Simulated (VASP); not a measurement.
# SiNi2 (Cm) in VASP: single point with PBEsol

Aim: the single point of SiNi2 with PBEsol.

All numbers are computed with VASP 6.6.1; they aren't measurements. Logs are shortened: lines on timing, memory, paths and dates and some standing lists are left out, and cuts for length are marked.

### 1 The cell of the first run

Symmetry: Cm, No. 8, monoclinic system. Conventional cell: a = 6.700 Å, b = 3.868 Å, c = 9.897 Å, α = 90.00°, β = 96.48°, γ = 90.00°. Within 3.0 Å of Si (site symmetry m) lie 11 Ni at 2.23 to 2.55 Å. Within 3.0 Å of Si (site symmetry m) lie 11 Ni at 2.23 to 2.70 Å. Si (site symmetry m) has 4 Ni at 1.66 to 2.23 Å within 2.3 Å. Within 3.0 Å of Si (site symmetry m) lie 11 Ni at 2.23 to 2.55 Å. Ni (site symmetry m) has 8 Ni at 2.46 to 2.55 Å and 6 Si at 2.55 Å within 3.2 Å. Ni (site symmetry m) has 1 Si at 1.66 Å within 2.2 Å. Ni (site symmetry m) has 8 Ni at 2.46 to 2.70 Å and 6 Si at 2.55 Å within 3.2 Å. Within 3.2 Å of Ni (site symmetry m) lie 8 Ni at 2.46 to 2.55 Å and 6 Si at 2.55 Å.

### 2 Single point, PBEsol (the part above a cut slid along it)

File INCAR:

```
PREC = Accurate
ENCUT = 520
EDIFF = 1E-6
ISMEAR = 0
SIGMA = 0.15
LREAL = False
LASPH = True
NELM = 100
ALGO = Fast
ISIF = 2
LWAVE = False
LCHARG = False
GGA = PS
NBANDS = 60
KPAR = 2
```

File KPOINTS:

```
regular mesh
0
Gamma
  14 14 5
```

File POSCAR:

```
SiNi2
1.0
   -3.8684636248      0.0000000000      0.0000000000
   -1.9342318124     -3.3501877727      0.0000000000
   -0.9673093294     -0.5584763017      9.8339705588
Si Ni
4 8
Direct
    0.2812395833      0.2812395833      0.3125000000
    0.1978895833      0.1978895833      0.8125000000
    0.6562479167      0.6562479167      0.0625000000
    0.5728979167      0.5728979167      0.5625000000
   -0.0729312500     -0.0729312500      0.4375000000
   -0.1562812500     -0.1562812500      0.9375000000
   -0.0312562500      0.9687437500      0.1875000000
   -0.1146062500      0.8853937500      0.6875000000
    0.3229145833      0.3229145833      0.0625000000
    0.2395645833      0.2395645833      0.5625000000
    0.6145729167      0.6145729167      0.3125000000
    0.5312229167      0.5312229167      0.8125000000
```

Potentials or basis: VASP PAW PBE potentials, release 64 (Si, Ni).

Started as:

```console
$ cat potpaw_PBE.64/Si/POTCAR potpaw_PBE.64/Ni/POTCAR > POTCAR
$ mpirun -np 2 vasp_std > vasp.out
```

OUTCAR:

```text
PREC = Accurate
   ENCUT = 520
   EDIFF = 1E-6
   ISMEAR = 0
   LREAL = False
   LASPH = True
   NELM = 100
   ISIF = 2
   GGA = PS

 ion  position               nearest neighbor table
   1  0.281  0.281  0.312-  11 2.23  11 2.23  11 2.23  10 2.46   9 2.46   5 2.55   7 2.55   7 2.55
                             5 2.55   5 2.55   7 2.55
   2  0.198  0.198  0.812-  12 2.23  12 2.23  12 2.23  10 2.46   6 2.55   8 2.55   8 2.55   6 2.55
                             6 2.55   8 2.55   9 2.70   3 3.13   3 3.13
   3  0.656  0.656  0.062-   6 1.66   9 2.23   9 2.23   9 2.23  11 2.46   7 2.55   7 2.55   7 2.55
                            12 2.70   2 3.13   2 3.13
   4  0.573  0.573  0.562-  10 2.23  10 2.23  10 2.23  11 2.46  12 2.46   5 2.55   8 2.55   8 2.55
                             5 2.55   5 2.55   8 2.55
   5  0.927  0.927  0.438-   7 2.46   8 2.46   4 2.55   1 2.55  11 2.55  10 2.55  10 2.55  11 2.55
                             1 2.55   4 2.55   1 2.55   4 2.55  10 2.55  11 2.55
   6  0.844  0.844  0.938-   3 1.66   9 2.29   9 2.29   8 2.46   2 2.55  12 2.55  12 2.55   2 2.55
                             2 2.55  12 2.55   7 2.70
   7  0.969  0.969  0.188-   5 2.46   9 2.55  11 2.55   3 2.55   1 2.55   3 2.55   1 2.55  11 2.55
                             9 2.55  11 2.55   9 2.55   1 2.55   3 2.55   6 2.70
   8  0.885  0.885  0.688-   5 2.46   6 2.46  12 2.55  10 2.55   2 2.55   4 2.55   4 2.55   2 2.55
                            10 2.55  12 2.55  10 2.55  12 2.55   2 2.55   4 2.55
   9  0.323  0.323  0.062-   3 2.23   3 2.23   3 2.23   6 2.29   6 2.29   1 2.46   7 2.55   7 2.55
                             7 2.55  12 2.70   2 2.70
  10  0.240  0.240  0.562-   4 2.23   4 2.23   4 2.23   2 2.46   1 2.46   8 2.55   5 2.55   5 2.55
                             8 2.55   8 2.55   5 2.55
  11  0.615  0.615  0.312-   1 2.23   1 2.23   1 2.23   3 2.46   4 2.46   7 2.55   5 2.55   5 2.55
                             7 2.55   7 2.55   5 2.55
  12  0.531  0.531  0.812-   2 2.23   2 2.23   2 2.23   4 2.46   8 2.55   6 2.55   6 2.55   8 2.55
                             8 2.55   6 2.55   9 2.70   3 2.70

  LATTYP: Found a base centered monoclinic cell.
 ALAT       =     6.7003755454
 B/A-ratio  =     0.5773502692
 C/A-ratio  =     1.4771111769
 COS(beta)  =    -0.1128554185

  Lattice vectors:

 A1 = (   3.8684636248,   0.0000000000,   0.0000000000)
 A2 = (   1.9342318124,   3.3501877727,   0.0000000000)
 A3 = (  -0.9673093294,  -0.5584763017,   9.8339705588)

Analysis of symmetry for initial positions (statically):
=====================================================================
 Subroutine PRICEL returns:
 Original cell was already a primitive cell.

 Routine SETGRP: Setting up the symmetry group for a
 base centered monoclinic supercell.

 Subroutine GETGRP returns: Found  2 space group operations
 (whereof  2 operations were pure point group operations)
 out of a pool of  4 trial point group operations.

The static configuration has the point symmetry C_1h.

Analysis of symmetry for dynamics (positions and initial velocities):
=====================================================================
 Subroutine PRICEL returns:
 Original cell was already a primitive cell.

 Routine SETGRP: Setting up the symmetry group for a
 base centered monoclinic supercell.

 Subroutine GETGRP returns: Found  2 space group operations
 (whereof  2 operations were pure point group operations)
 out of a pool of  4 trial point group operations.

The dynamic configuration has the point symmetry C_1h.

 Subroutine INISYM returns: Found  2 space group operations
 (whereof  2 operations are pure point group operations),
 and found     1 'primitive' translations

----------------------------------------------------------------------------------------

                                     Primitive cell

  volume of cell :     127.4490

  direct lattice vectors                    reciprocal lattice vectors
    -3.868463625  0.000000000  0.000000000    -0.258500557  0.149245366 -0.016951444
    -1.934231812 -3.350187773  0.000000000     0.000000000 -0.298490732 -0.016951444
    -0.967309329 -0.558476302  9.833970559     0.000000000  0.000000000  0.101688326

  length of vectors
     3.868463625  3.868463625  9.897199607     0.298971685  0.298971685  0.101688326

  position of ions in fractional coordinates (direct lattice)
     0.281239583  0.281239583  0.312500000
     0.197889583  0.197889583  0.812500000
     0.656247917  0.656247917  0.062500000
     0.572897917  0.572897917  0.562500000
     0.927068750  0.927068750  0.437500000
[... 34 lines left out ...]
    -0.018464325  0.010660383 -0.001210817     0.071428571 -0.000000000  0.000000000
     0.000000000 -0.021320767 -0.001210817     0.000000000  0.071428571  0.000000000
     0.000000000  0.000000000  0.020337665     0.000000000  0.000000000  0.200000000

  Length of vectors
     0.021355120  0.021355120  0.020337665

  Shift w.r.t. Gamma in fractional coordinates (k-lattice)
     0.000000000  0.000000000  0.000000000

 Subroutine IBZKPT returns following result:
 ===========================================

 Found    267 irreducible k-points:

 Following reciprocal coordinates:
            Coordinates               Weight
  0.000000  0.000000  0.000000      1.000000
  0.071429  0.000000 -0.000000      4.000000
  0.142857  0.000000 -0.000000      4.000000
  0.214286  0.000000 -0.000000      4.000000
  0.285714  0.000000 -0.000000      4.000000
  0.357143  0.000000 -0.000000      4.000000
[... 16 lines left out ...]
  0.214286  0.142857 -0.000000      4.000000
  0.285714  0.142857 -0.000000      4.000000
 [... further k-points ...]
   k-points           NKPTS =    267   k-points in BZ     NKDIM =    267   number of bands    NBANDS=     60
   number of dos      NEDOS =    301   number of ions     NIONS =     12
   total plane-waves  NPLWV =  72000
   dimension x,y,z NGX =    30 NGY =   30 NGZ =   80
   dimension x,y,z NGXF=    60 NGYF=   60 NGZF=  160
   ions per type =               4   8
   NGX,Y,Z   is equivalent  to a cutoff of  12.89, 12.89, 13.44 a.u.
   NGXF,Y,Z  is equivalent  to a cutoff of  25.78, 25.78, 26.88 a.u.
 SYSTEM =  unknown system
   PREC   = accura    normal or accurate (medium, high low for compatibility)
   ISTART =      0    job   : 0-new  1-cont  2-samecut
   ICHARG =      2    charge: 1-file 2-atom 10-const
   ISPIN  =      1    spin polarized calculation?
   LNONCOLLINEAR =      F non collinear calculations
   LSORBIT =      F    spin-orbit coupling
   LASPH  =      T    aspherical Exc in radial PAW
   ENCUT  =  520.0 eV  38.22 Ry    6.18 a.u.   7.19  7.19 18.40*2*pi/ulx,y,z
   NELM   =    100;   NELMIN=  2; NELMDL= -5     # of ELM steps
   EDIFF  = 0.1E-05   stopping-criterion for ELM
   LREAL  =      F    real-space projection
   EDIFFG = 0.1E-04   stopping-criterion for IOM
   NSW    =      0    number of steps for IOM
   IBRION =     -1    ionic relax: 0-MD 1-quasi-New 2-CG
   NFREE  =      0    steps in history (QN), initial steepest desc. (CG)
   ISIF   =      2    stress and relaxation
   ISYM   =      2    0-nonsym 1-usesym 2-fastsym
   POTIM  = 0.5000    time-step for ionic-motion
   TEBEG  =    0.0;   TEEND  =   0.0 temperature during run
   PSTRESS=    0.0 pullay stress
   NELECT =      96.0000    total number of electrons
   NUPDOWN=      -1.0000    fix difference up-down
   EMIN   =  10.00;   EMAX   =-10.00  energy-range for DOS
   EFERMI =   0.00;   METHOD = LEGACY
   ISMEAR =     0;   SIGMA  =   0.15  broadening in eV -4-tet -1-fermi 0-gaus
   EFERMI_NEDOS =   21; number of points for ismear=-14 and -15
   IALGO  =     68    algorithm
   IMIX   =      4    mixing-type and parameters
     AMIX     =   0.40;   BMIX     =  1.00
     AMIX_MAG =   1.60;   BMIX_MAG =  1.00
  volume/ion in A,a.u.               =      10.62        71.67
  Fermi-wavevector in a.u.,A,eV,Ry     =   1.489543  2.814828 30.187769  2.218738
  Thomas-Fermi vector in A             =   2.602438
   LORBIT       =      0    0 simple, 1 ext, 2 COOP (PROOUT), +10 PAW based schemes
   GGA     = PS    functional components
   LHFCALC =     F    Hartree Fock is set to
   AEXX    =    0.0000 exact exchange contribution
   IVDW    =     0    specifies the selected vdW correction
   LEPSILON=     F    determine dielectric tensor
   LRPA    =     F    only Hartree local field effects (RPA)
 non-spin polarized calculation
 RMM-DIIS sequential band-by-band and
 Gauss-broadening in eV      SIGMA  =   0.15
  energy-cutoff  :      520.00
  volume of cell :      127.45
 maximum number of plane-waves:      3470
 NGX is ok and might be reduce to    30

 number of electron      95.9999986 magnetization

 Free energy of the ion-electron system (eV)
  ---------------------------------------------------
  ext. energy  EPLUGINS =         0.00000000
  ---------------------------------------------------
  free energy    TOTEN  =       -75.31161984 eV

  energy without entropy =      -75.23830607  energy(sigma->0) =      -75.27496296

 E-fermi :  11.3574     XC(G=0): -13.1840

 val. band max:       11.3563352448   @ k =  -0.3571  -0.4286   0.4000
 cond. band min:      11.3584344786   @ k =  -0.1429   0.3571   0.2000
 fundamental gap:      0.0020992338
 Fermi energy:        11.3574307260

 k-point     1 :       0.0000    0.0000    0.0000
  band No.  band energies     occupation
      1      -1.4005      2.00000
      2       0.0472      2.00000
      3       0.1205      2.00000
      4       3.1058      2.00000
      5       4.7655      2.00000
      6       5.9520      2.00000
[... 1501 lines left out ...]
     59      16.2639      0.00000
     60      16.7223      0.00000

 [... further k-points ...]
[... 5 lines left out ...]
  --------------------------------------------------------------------------------------
  -------------------------------------------------------------------------------------
  Total       11.1510906      7.1082686     13.7769933      3.5011866      7.4568255     12.9156004
  in kB      140.1817108     89.3589055    173.1922518     44.0138405     93.7406573    162.3635774
  external PRESSURE =     134.2442894 kB  Pullay stress =       0.0000000 kB

 VOLUME and BASIS-vectors are now :
 -----------------------------------------------------------------------------
  energy-cutoff  :      520.00
  volume of cell :      127.45
      direct lattice vectors                 reciprocal lattice vectors
    -3.868463625  0.000000000  0.000000000    -0.258500557  0.149245366 -0.016951444
    -1.934231812 -3.350187773  0.000000000     0.000000000 -0.298490732 -0.016951444
    -0.967309329 -0.558476302  9.833970559     0.000000000  0.000000000  0.101688326

 POSITION                                       TOTAL-FORCE (eV/Angst)
 -----------------------------------------------------------------------------------
     -1.93423     -1.11673      3.07312         0.038609      0.022291     -0.146536
     -1.93423     -1.11673      7.99010        -0.418634     -0.241699      0.015009
     -3.86846     -2.23346      0.61462         9.891866      5.711072     11.927284
     -3.86846     -2.23346      5.53161         0.001105      0.000638      0.098852
     -5.80270     -3.35019      4.30236         0.013131      0.007581      0.011843
     -5.80270     -3.35019      9.21935        -9.196127     -5.309386    -12.694286
     -5.80270     -3.35019      1.84387        -0.024222     -0.013985     -0.631963
     -5.80270     -3.35019      6.76085        -0.034886     -0.020141      0.032266
     -1.93423     -1.11673      0.61462        -0.247088     -0.142656      1.111481
     -1.93423     -1.11673      5.53161         0.001568      0.000906     -0.008630
     -3.86846     -2.23346      3.07312         0.042398      0.024479     -0.037011
     -3.86846     -2.23346      7.99010        -0.067720     -0.039098      0.321691
 -----------------------------------------------------------------------------------
    total drift:                                0.000178      0.000103      0.000323

  FREE ENERGIE OF THE ION-ELECTRON SYSTEM (eV)
  ---------------------------------------------------
  free  energy   TOTEN  =       -75.3116198436 eV

  energy  without entropy=      -75.2383060700  energy(sigma->0) =      -75.27496296
```

Run time: 18 min. Hardware: 2 MPI ranks of Intel Xeon 6975P-C (Granite Rapids), shared host; peak memory 1.3 GiB.

Results:

```yaml
Free_energy: -75.3116 eV
Pressure: 13.4 GPa
Largest_force: 16.550 eV/Å
Band_gap_on_the_k_mesh: zero (bands 48 and 49 overlap by 3.14 eV)
```

Forces in eV/Å, atoms in the order of the input:
```
Si    0.039   0.022  -0.147
Si   -0.419  -0.242   0.015
Si    9.892   5.711  11.927
Si    0.001   0.001   0.099
Ni    0.013   0.008   0.012
Ni   -9.196  -5.309 -12.694
Ni   -0.024  -0.014  -0.632
Ni   -0.035  -0.020   0.032
Ni   -0.247  -0.143   1.111
Ni    0.002   0.001  -0.009
Ni    0.042   0.024  -0.037
Ni   -0.068  -0.039   0.322
```

Stress tensor (GPa, compression positive):
```
14.02  4.40 16.24
 4.40  8.94  9.37
16.24  9.37 17.32
```

Caveat: the cell differs from its parent crystal (the part above a cut slid along it); the stress differs along the axes, from 9 to 17 GPa; the PAW data sets were made with another functional, which shifts forces and pressure a little.
